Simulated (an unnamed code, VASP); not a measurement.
One calculation of CsCl, two programs

```
Cs Cl
1.0
     4.12300    0.00000    0.00000
     0.00000    4.12300    0.00000
     0.00000    0.00000    4.12300
Cs Cl
1 1
Direct
  0.00000 0.00000 0.00000
  0.50000 0.50000 0.50000
```

Alike in both runs: task relaxation of cell and atoms; functional LDA; k mesh 10 × 10 × 10; occupations fermi-dirac, width 0.05 eV; no spin polarisation.

|  | VASP | unnamed code |
| --- | --- | --- |
| version | VASP 6.6.1 | unnamed code |
| potentials or method | VASP PAW LDA potentials, release 64 (Cs_sv, Cl) | PAW with the unnamed code's default frozen-core files, scalar-relativistic |
| plane-wave cutoff (eV) | 500 | 420 |
| valence electrons in the cell | 16 | 16 |

|  | VASP | unnamed code | unnamed code less VASP |
| --- | --- | --- | --- |
| relaxed volume (Å³/atom) | 31.42 | 31.27 | -0.152 |
| relaxed length of the cell vector where the two differ most in proportion (Å) | 3.976 | 3.969 | -0.0064 |

LDA's correlation is that of Perdew and Zunger in VASP and of Perdew and Wang (1992) in the unnamed code.

Neither program's run includes spin-orbit coupling.

Run times:

|  | VASP | unnamed code |
| --- | --- | --- |
| wall time | not given | 5.6 s |
| run on | 1 core | 1 thread |
| processor | virtual AMD Turin | Intel Xeon 6975P-C (Granite Rapids) |
| launch command | `mpirun -np 1 vasp_std > vasp.out` | `dft run input.yaml --threads 1 --pin off --max-ram 3072MiB --backend cpu --events-out ev --progress --plain --runs-dir out` |

Each run was timed once on a shared host, so it is rough. The unnamed code's time covers its whole relaxation, of 5 steps. The unnamed code was a development build.
